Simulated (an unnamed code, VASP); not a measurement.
One calculation of Ni3Ge, two programs

Contents of INCAR:

```
PREC = Accurate
ENCUT = 600
EDIFF = 1E-6
ISMEAR = 1
SIGMA = 0.1
LREAL = False
LASPH = True
NELM = 200
ALGO = Normal
ISIF = 2
LWAVE = False
LCHARG = True
ISPIN = 2
MAGMOM = 1.2 1.2 1.2 1.2 1.2 1.2 0 0
LORBIT = 11
LMAXMIX = 4
LELF = True
LVHAR = True
NBANDS = 58
GGA_COMPAT = False
```

KPOINTS

```
Automatic mesh
0
Gamma
  2 5 5
```

The input POSCAR:

```
Ni3Ge
1.0
    7.0606680000      0.0000000000      0.0000000000
    0.0000000000      3.5303340000      0.0000000000
    0.0000000000      0.0000000000      3.5303340000
Ni Ge
6 2
Direct
    0.2500000000      0.0000000000      0.5000000000
    0.0000000000      0.5000000000      0.5000000000
    0.2500000000      0.5000000000      0.0000000000
    0.7500000000      0.0000000000      0.5000000000
    0.5000000000      0.5000000000      0.5000000000
    0.7500000000      0.5000000000      0.0000000000
    0.0000000000      0.0000000000      0.0000000000
    0.5000000000      0.0000000000      0.0000000000
```

Input for the unnamed code:

```yaml
crystal:
  lattice:
    - [7.060668, 0.0, 0.0]
    - [0.0, 3.530334, 0.0]
    - [0.0, 0.0, 3.530334]
  atoms:
    - { symbol: Ni, position: [0.25, 0.0, 0.5], spin: 1.2 }
    - { symbol: Ni, position: [0.0, 0.5, 0.5], spin: 1.2 }
    - { symbol: Ni, position: [0.25, 0.5, 0.0], spin: 1.2 }
    - { symbol: Ge, position: [0.0, 0.0, 0.0] }
    - { symbol: Ni, position: [0.75, 0.0, 0.5], spin: 1.2 }
    - { symbol: Ni, position: [0.5, 0.5, 0.5], spin: 1.2 }
    - { symbol: Ni, position: [0.75, 0.5, 0.0], spin: 1.2 }
    - { symbol: Ge, position: [0.5, 0.0, 0.0] }
accuracy: low
basis:
  ecutwfc: 470.0
kpoints:
  mp_grid:
    grid: [2, 5, 5]
hamiltonian:
  xc: lda
magnetization:
  spin_polarized: true
scf:
  occupations:
    method: methfessel_paxton
    width: 0.1
output:
  eigenvalues: true
```

Alike in both runs: task single point; functional LDA; k mesh 2 × 5 × 5; occupations methfessel-paxton of order 1, width 0.1 eV; collinear spin.

```csv
,VASP,unnamed code
version,VASP 6.6.1,unnamed code
potentials or method,"VASP PAW LDA potentials, release 64 (Ni, Ge_d), cutoff 600 eV","plane waves, PAW"
valence electrons in the cell,88,136
```

```tsv
	VASP	unnamed code	unnamed code less VASP
gap on the k mesh at the Fermi level (eV)	none	none	-
net moment per atom (μB)	0.00	0.00	0.000
```

LDA's correlation is that of Perdew and Zunger in VASP and of Perdew and Wang (1992) in the unnamed code. A gap of «none» marks a metal or a gap that the smearing closes. VASP's potentials hold 88 valence electrons a cell and the unnamed code's 136, so a difference there can come from the potentials and not from the codes. The unnamed code's warnings: seeded moment not kept, stability check not made.

The k mesh is coarse, so the values compare programs but aren't converged.
